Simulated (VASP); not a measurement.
Here is a VASP 6.6.1 calculation.

Contents of INCAR:

```
PREC = Accurate ; ENCUT = 600
EDIFF = 1E-6 ; ISMEAR = -1
SIGMA = 0.01 ; LREAL = False
LASPH = True ; NELM = 120
ALGO = Normal ; ISIF = 2
LWAVE = False ; LCHARG = True
GGA = PE ; LELF = True
LVHAR = True ; NBANDS = 34
GGA_COMPAT = False
```

The input KPOINTS:

```
regular mesh
0
Gamma
  6 6 5
```

The input POSCAR:

```
SiO2
1.0
    4.9163600000      0.0000000000      0.0000000000
   -2.4581800000      4.2576926541      0.0000000000
    0.0000000000      0.0000000000      5.4084000000
Si O
3 6
Direct
    0.4658963107      0.0000000000      0.6666666667
    0.0000000000      0.4658963107      0.3333333333
    0.5341036893      0.5341036893      0.0000000000
    0.4101954921      0.2742401129      0.7793988472
    0.7257598871      0.1359553792      0.4460655138
    0.8640446208      0.5898045079      0.1127321805
    0.2742401129      0.4101954921      0.2206011528
    0.1359553792      0.7257598871      0.5539344862
    0.5898045079      0.8640446208      0.8872678195
```

Potentials or basis: VASP PAW PBE potentials, release 64 (Si, O).

Command:

```sh
$ cat potpaw_PBE.64/Si/POTCAR potpaw_PBE.64/O/POTCAR > POTCAR
$ mpirun -np 1 vasp_std > vasp.out
```

(1) What does it give for the pressure?

(2) What does it give for the band gap on the k mesh?

Answers

(1) 2.2 GPa.

(2) 5.85 eV (least direct gap 6.13 eV).

Cost: the PBE single point behind this (9 atoms in its input) took 2.3 min on one MPI rank of Intel Xeon 8481C. The host was shared with other jobs, which can slow a run.
